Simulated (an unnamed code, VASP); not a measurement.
CdSiN2: VASP beside the unnamed code

```
Cd Si N
1.0
     3.11732    0.00000    0.00000
    -1.55866    2.69968    0.00000
     0.00000    0.00000    5.56478
Cd Si N
1 1 2
Direct
  0.33333 0.66667 0.01159
  0.66667 0.33333 0.52024
  0.33333 0.66667 0.40920
  0.66667 0.33333 0.80896
```

Change from the starting cell: uniaxial_z strain -3.1%.

Alike in both runs: task single point; functional HSE06; k mesh 6 × 6 × 4; occupations fermi-dirac, width 0.02 eV; no spin polarisation.

```csv
,VASP,unnamed code
version,VASP 6.6.1,unnamed code
potentials or method,"VASP PAW PBE potentials, release 64 (Cd, Si, N)","plane waves, PAW"
plane-wave cutoff (eV),520,420
valence electrons in the cell,26,34
```

|  | VASP | unnamed code | unnamed code less VASP |
| --- | --- | --- | --- |
| gap on the k mesh at the Fermi level (eV) | 0.89 | 0.93 | +0.041 |
| pressure (GPa) | 6.6 | 5.4 | -1.20 |
| traceless stress, the component that is largest in VASP (GPa) | 6.08 | 6.13 | +0.053 |
| rms of the force components (eV/Å) | 0.072 | 0.079 | +0.0075 |

Atom by atom the forces differ by 0.074 eV/Å (rms over components). VASP's potentials hold 26 valence electrons a cell and the unnamed code's 34, so a difference there can come from the potentials and not from the codes. The unnamed code's warnings: stress exchange threshold loose, stress scf threshold loose.
